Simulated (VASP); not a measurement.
# Cr (Im-3m) in VASP: further runs

Cr is run at these levels: PBE; tasks: single point.

Program: VASP 6.6.1. These are calculated values, not measurements. Logs are shortened: lines on timing, memory, paths and dates and some standing lists are left out, and cuts for length are marked.

### Step 1. The cell of the first run

Symmetry: Im-3m, No. 229, cubic system. Conventional cell: a = 2.848 Å, b = 2.848 Å, c = 2.848 Å, α = 90.00°, β = 90.00°, γ = 90.00°. Within 3.3 Å of Cr (site symmetry m-3m) lie 14 Cr at 2.47 to 2.85 Å.

### Step 2. Single point, PBE

Input file INCAR:

```
ALGO = Fast
EDIFF = 1E-6
ENCUT = 520
GGA = PE
ISIF = 2
ISMEAR = 0
LASPH = T
LCHARG = T
LELF = T
LREAL = F
LVHAR = T
LWAVE = F
NBANDS = 12
NELM = 60
PREC = Accurate
SIGMA = 0.1
```

Input file KPOINTS:

```
k-points
0
Gamma
  20 20 20
```

Input file POSCAR:

```
Cr
1.0
   -1.4239150081      1.4239150081      1.4239150081
    1.4239150081     -1.4239150081      1.4239150081
    1.4239150081      1.4239150081     -1.4239150081
Cr
1
Direct
    0.0000000000      0.0000000000      0.0000000000
```

Potentials or basis: VASP PAW PBE potentials, release 64 (Cr_pv).

Command:

```bash
$ cat potpaw_PBE.64/Cr_pv/POTCAR > POTCAR
$ mpirun -np 1 vasp_std > vasp.out
```

OUTCAR:

```text
EDIFF = 1E-6
   ENCUT = 520
   GGA = PE
   ISIF = 2
   ISMEAR = 0
   LASPH = T
   LREAL = F
   NELM = 60
   PREC = Accurate

 ion  position               nearest neighbor table
   1  0.000  0.000  0.000-

  LATTYP: Found a body centered cubic cell.
 ALAT       =     2.8478300162

  Lattice vectors:

 A1 = (  -1.4239150081,   1.4239150081,   1.4239150081)
 A2 = (   1.4239150081,  -1.4239150081,   1.4239150081)
 A3 = (   1.4239150081,   1.4239150081,  -1.4239150081)

Analysis of symmetry for initial positions (statically):
=====================================================================
 Subroutine PRICEL returns:
 Original cell was already a primitive cell.

 Routine SETGRP: Setting up the symmetry group for a
 body centered cubic supercell.

 Subroutine GETGRP returns: Found 48 space group operations
 (whereof 48 operations were pure point group operations)
 out of a pool of 48 trial point group operations.

The static configuration has the point symmetry O_h .

Analysis of symmetry for dynamics (positions and initial velocities):
=====================================================================
 Subroutine PRICEL returns:
 Original cell was already a primitive cell.

 Routine SETGRP: Setting up the symmetry group for a
 body centered cubic supercell.

 Subroutine GETGRP returns: Found 48 space group operations
 (whereof 48 operations were pure point group operations)
 out of a pool of 48 trial point group operations.

The dynamic configuration has the point symmetry O_h .

 Subroutine INISYM returns: Found 48 space group operations
 (whereof 48 operations are pure point group operations),
 and found     1 'primitive' translations

----------------------------------------------------------------------------------------

                                     Primitive cell

  volume of cell :      11.5481

  direct lattice vectors                    reciprocal lattice vectors
    -1.423915008  1.423915008  1.423915008     0.000000000  0.351144554  0.351144554
     1.423915008 -1.423915008  1.423915008     0.351144554  0.000000000  0.351144554
     1.423915008  1.423915008 -1.423915008     0.351144554  0.351144554  0.000000000

  length of vectors
     2.466293140  2.466293140  2.466293140     0.496593390  0.496593390  0.496593390

  position of ions in fractional coordinates (direct lattice)
     0.000000000  0.000000000  0.000000000

  ion indices of the primitive-cell ions
   primitive index   ion index
                 1           1

----------------------------------------------------------------------------------------

 KPOINTS: k-points

Automatic generation of k-mesh.
 Grid dimensions read from file:
 generate k-points for:   20   20   20

 Generating k-lattice:

  Cartesian coordinates                     Fractional coordinates (reciprocal lattice)
     0.000000000  0.017557228  0.017557228     0.050000000  0.000000000  0.000000000
     0.017557228  0.000000000  0.017557228     0.000000000  0.050000000  0.000000000
     0.017557228  0.017557228  0.000000000     0.000000000  0.000000000  0.050000000

  Length of vectors
     0.024829670  0.024829670  0.024829670

  Shift w.r.t. Gamma in fractional coordinates (k-lattice)
     0.000000000  0.000000000  0.000000000

 Subroutine IBZKPT returns following result:
 ===========================================

 Found    256 irreducible k-points:

 Following reciprocal coordinates:
            Coordinates               Weight
  0.000000  0.000000  0.000000      1.000000
  0.050000  0.000000  0.000000     12.000000
  0.100000  0.000000  0.000000     12.000000
  0.150000  0.000000  0.000000     12.000000
  0.200000  0.000000  0.000000     12.000000
  0.250000  0.000000  0.000000     12.000000
[... 16 lines left out ...]
  0.200000  0.100000  0.000000     48.000000
  0.250000  0.100000  0.000000     48.000000
 [... further k-points ...]
   k-points           NKPTS =    256   k-points in BZ     NKDIM =    256   number of bands    NBANDS=     12
   number of dos      NEDOS =    301   number of ions     NIONS =      1
   total plane-waves  NPLWV =   5832
   dimension x,y,z NGX =    18 NGY =   18 NGZ =   18
   dimension x,y,z NGXF=    36 NGYF=   36 NGZF=   36
   ions per type =               1
   NGX,Y,Z   is equivalent  to a cutoff of  12.13, 12.13, 12.13 a.u.
   NGXF,Y,Z  is equivalent  to a cutoff of  24.27, 24.27, 24.27 a.u.
 SYSTEM =  unknown system
   PREC   = accura    normal or accurate (medium, high low for compatibility)
   ISTART =      0    job   : 0-new  1-cont  2-samecut
   ICHARG =      2    charge: 1-file 2-atom 10-const
   ISPIN  =      1    spin polarized calculation?
   LNONCOLLINEAR =      F non collinear calculations
   LSORBIT =      F    spin-orbit coupling
   LASPH  =      T    aspherical Exc in radial PAW
   ENCUT  =  520.0 eV  38.22 Ry    6.18 a.u.   4.59  4.59  4.59*2*pi/ulx,y,z
   NELM   =     60;   NELMIN=  2; NELMDL= -5     # of ELM steps
   EDIFF  = 0.1E-05   stopping-criterion for ELM
   LREAL  =      F    real-space projection
   EDIFFG = 0.1E-04   stopping-criterion for IOM
   NSW    =      0    number of steps for IOM
   IBRION =     -1    ionic relax: 0-MD 1-quasi-New 2-CG
   NFREE  =      0    steps in history (QN), initial steepest desc. (CG)
   ISIF   =      2    stress and relaxation
   ISYM   =      2    0-nonsym 1-usesym 2-fastsym
   POTIM  = 0.5000    time-step for ionic-motion
   TEBEG  =    0.0;   TEEND  =   0.0 temperature during run
   PSTRESS=    0.0 pullay stress
   NELECT =      12.0000    total number of electrons
   NUPDOWN=      -1.0000    fix difference up-down
   EMIN   =  10.00;   EMAX   =-10.00  energy-range for DOS
   EFERMI =   0.00;   METHOD = LEGACY
   ISMEAR =     0;   SIGMA  =   0.10  broadening in eV -4-tet -1-fermi 0-gaus
   EFERMI_NEDOS =   21; number of points for ismear=-14 and -15
   IALGO  =     68    algorithm
   IMIX   =      4    mixing-type and parameters
     AMIX     =   0.40;   BMIX     =  1.00
     AMIX_MAG =   1.60;   BMIX_MAG =  1.00
  volume/ion in A,a.u.               =      11.55        77.93
  Fermi-wavevector in a.u.,A,eV,Ry     =   1.658178  3.133502 37.409963  2.749555
  Thomas-Fermi vector in A             =   2.745804
   LORBIT       =      0    0 simple, 1 ext, 2 COOP (PROOUT), +10 PAW based schemes
   GGA     = PE    functional components
   LHFCALC =     F    Hartree Fock is set to
   AEXX    =    0.0000 exact exchange contribution
   IVDW    =     0    specifies the selected vdW correction
   LEPSILON=     F    determine dielectric tensor
   LRPA    =     F    only Hartree local field effects (RPA)
 non-spin polarized calculation
 RMM-DIIS sequential band-by-band and
 Gauss-broadening in eV      SIGMA  =   0.10
  energy-cutoff  :      520.00
  volume of cell :       11.55
 maximum number of plane-waves:       322
   NGX =  9   NGY =  9   NGZ =  9

 number of electron      11.9999994 magnetization

 Free energy of the ion-electron system (eV)
  ---------------------------------------------------
  ext. energy  EPLUGINS =         0.00000000
  ---------------------------------------------------
  free energy    TOTEN  =        -9.51873907 eV

  energy without entropy =       -9.51529879  energy(sigma->0) =       -9.51701893

 E-fermi :  10.9937     XC(G=0): -13.6751

 val. band max:       10.9875553360   @ k =   0.4500   0.1000   0.0000
 cond. band min:      11.0038284015   @ k =  -0.1500   0.2000   0.1000
 fundamental gap:      0.0162730655
 Fermi energy:        10.9936881023

 k-point     1 :       0.0000    0.0000    0.0000
  band No.  band energies     occupation
      1     -31.7506      2.00000
      2     -31.7506      2.00000
      3     -31.7506      2.00000
      4       3.1180      2.00000
      5      10.0642      2.00000
      6      10.0642      2.00000
      7      10.0642      2.00000
      8      12.1185      0.00000
      9      12.1185      0.00000
     10      18.0832      0.00000
     11      33.2801      0.00000
     12      33.2801      0.00000

 k-point     2 :       0.0500    0.0000    0.0000
  band No.  band energies     occupation
      1     -31.7741      2.00000
      2     -31.7578      2.00000
      3     -31.7507      2.00000
      4       3.2283      2.00000
      5      10.0214      2.00000
      6      10.0576      2.00000
      7      10.1388      2.00000
      8      12.0696      0.00000
      9      12.1214      0.00000
     10      18.0832      0.00000
     11      33.0209      0.00000
     12      33.2637      0.00000

 k-point     3 :       0.1000    0.0000    0.0000
  band No.  band energies     occupation
      1     -31.8419      2.00000
      2     -31.7786      2.00000
      3     -31.7511      2.00000
      4       3.5515      2.00000
      5       9.8989      2.00000
      6      10.0278      2.00000
      7      10.3584      2.00000
      8      11.9490      0.00000
      9      12.1313      0.00000
     10      18.0831      0.00000
     11      32.2724      0.00000
     12      33.0956      0.00000

 k-point     4 :       0.1500    0.0000    0.0000
  band No.  band energies     occupation
      1     -31.9466      2.00000
      2     -31.8109      2.00000
      3     -31.7518      2.00000
      4       4.0636      2.00000
      5       9.7128      2.00000
      6       9.9529      2.00000
      7      10.7112      1.99994
      8      11.8240      0.00000
      9      12.1510      0.00000
     10      18.0830      0.00000
     11      31.0959      0.00000
     12      32.6626      0.00000

 k-point     5 :       0.2000    0.0000    0.0000
  band No.  band energies     occupation
      1     -32.0769      2.00000
      2     -31.8514      2.00000
      3     -31.7526      2.00000
      4       4.7166      2.00000
      5       9.4861      2.00000
      6       9.8346      2.00000
      7      11.1762      0.00983
      8      11.7634      0.00000
      9      12.1832      0.00000
     10      18.0829      0.00000
     11      29.5683      0.00000
     12      31.9141      0.00000
[... 228 lines left out ...]
      1     -32.0031      2.00000
      2     -31.8103      2.00000
      3     -31.7728      2.00000
      4       4.3601      2.00000
      5       9.6900      2.00000
      6       9.7763      2.00000
      7      10.9723      1.23737
      8      11.7159      0.00000
      9      12.2148      0.00000
     10      18.0830      0.00000
     11      30.7786      0.00000
     12      31.9054      0.00000

 k-point    22 :       0.1500    0.1000   -0.0000
  band No.  band energies     occupation
      1     -32.1199      2.00000
      2     -31.8494      2.00000
      3     -31.7796      2.00000
      4       4.9968      2.00000
      5       9.4864      2.00000
      6       9.6165      2.00000
      7      11.4659      0.00000
      8      11.6416      0.00000
      9      12.2845      0.00000
     10      18.0827      0.00000
     11      29.5215      0.00000
     12      30.9293      0.00000

 k-point    23 :       0.2000    0.1000    0.0000
  band No.  band energies     occupation
      1     -32.2458      2.00000
      2     -31.8988      2.00000
      3     -31.7830      2.00000
      4       5.6933      2.00000
      5       9.2453      2.00000
      6       9.5007      2.00000
      7      11.6499      0.00000
      8      12.0470      0.00000
      9      12.3664      0.00000
     10      18.0825      0.00000
     11      27.8831      0.00000
     12      30.0041      0.00000

 k-point    24 :       0.2500    0.1000    0.0000
  band No.  band energies     occupation
      1     -32.3689      2.00000
      2     -31.9500      2.00000
      3     -31.7853      2.00000
      4       6.3085      2.00000
      5       9.0159      2.00000
      6       9.5364      2.00000
      7      11.7424      0.00000
      8      12.3968      0.00000
      9      12.7326      0.00000
     10      18.0821      0.00000
     11      26.0587      0.00000
     12      29.1706      0.00000

 [... further k-points ...]

------------------------ aborting loop because EDIFF is reached ----------------------------------------

  FORCE on cell =-STRESS in cart. coord.  units (eV):
  Direction    XX          YY          ZZ          XY          YZ          ZX
  --------------------------------------------------------------------------------------
  -------------------------------------------------------------------------------------
  Total       -0.0224654     -0.0224654     -0.0224654      0.0000000      0.0000000      0.0000000
  in kB       -3.1168273     -3.1168273     -3.1168273      0.0000000      0.0000000      0.0000000
  external PRESSURE =      -3.1168273 kB  Pullay stress =       0.0000000 kB

 VOLUME and BASIS-vectors are now :
 -----------------------------------------------------------------------------
  energy-cutoff  :      520.00
  volume of cell :       11.55
      direct lattice vectors                 reciprocal lattice vectors
    -1.423915008  1.423915008  1.423915008     0.000000000  0.351144554  0.351144554
     1.423915008 -1.423915008  1.423915008     0.351144554  0.000000000  0.351144554
     1.423915008  1.423915008 -1.423915008     0.351144554  0.351144554  0.000000000

 POSITION                                       TOTAL-FORCE (eV/Angst)
 -----------------------------------------------------------------------------------
      0.00000      0.00000      0.00000         0.000000      0.000000      0.000000
 -----------------------------------------------------------------------------------
    total drift:                                0.000000      0.000000     -0.000000

  FREE ENERGIE OF THE ION-ELECTRON SYSTEM (eV)
  ---------------------------------------------------
  free  energy   TOTEN  =        -9.5187390701 eV

  energy  without entropy=       -9.5152987871  energy(sigma->0) =       -9.51701893
```

It took 20 s on 1 thread of Intel Xeon Platinum 8488C (Sapphire Rapids), shared host; peak memory 0.14 GiB.

What came out:

| Item | Value |
| --- | --- |
| Free energy | -9.5187 eV |
| Pressure | -0.3 GPa |
| Band gap on the k mesh | zero (band 6 reaches 13.42 eV, above the bottom of band 7 at 10.06 eV) |

Caveat: the run has no spin polarisation. Spin polarisation is off, so any magnetic state and its effect on volume and gap are missing.

### Step 3. Single point, PBE

This run uses another cell than the first one: it holds 2 atoms, not 1.

Input file INCAR:

```
  ALGO = Fast
  EDIFF = 1E-6
  ENCUT = 520
  GGA = PE
  ISIF = 2
  ISMEAR = 0
  LASPH = T
  LCHARG = T
  LELF = T
  LREAL = F
  LVHAR = T
  LWAVE = F
  NBANDS = 19
  NELM = 60
  PREC = Accurate
  SIGMA = 0.1
```

Input file KPOINTS:

```
k-points
0
Gamma
  18 18 18
```

Input file POSCAR:

```
Cr
1.0
    2.8478300163      0.0000000000      0.0000000000
    0.0000000000      2.8478300163      0.0000000000
    0.0000000000      0.0000000000      2.8478300163
Cr
2
Direct
    0.0000000000      0.0000000000      0.0000000000
    0.5000000000      0.5000000000      0.5000000000
```

Potentials or basis: VASP PAW PBE potentials, release 64 (Cr_pv).

Command:

```bash
$ cat potpaw_PBE.64/Cr_pv/POTCAR > POTCAR
$ mpirun -np 1 vasp_std > vasp.out
```

Run time: 57 s. Hardware: 1 thread of Intel Xeon Platinum 8488C (Sapphire Rapids), shared host; peak memory 0.19 GiB.

It converged, with:

```
Free energy            : -19.0345 eV
Pressure               : -0.4 GPa
Band gap on the k mesh : zero (band 12 reaches 12.09 eV, above the bottom of band 13 at 10.57 eV)
```

Levels at points of the mesh, in eV from the Fermi level:
```csv
k point,band 10,band 11,band 12,band 13,band 14,band 15
"(0.00, 0.00, 0.00)",-0.93,-0.93,-0.93,1.13,1.13,2.43
"(0.50, 0.00, 0.00)",-1.82,-0.42,-0.42,-0.42,-0.42,0.66
"(0.50, 0.50, 0.00)",-2.47,1.10,1.10,1.13,1.13,1.47
"(0.50, 0.50, 0.50)",-2.34,-2.34,-2.34,1.53,1.53,1.53
```

Caveat: the run has no spin polarisation.
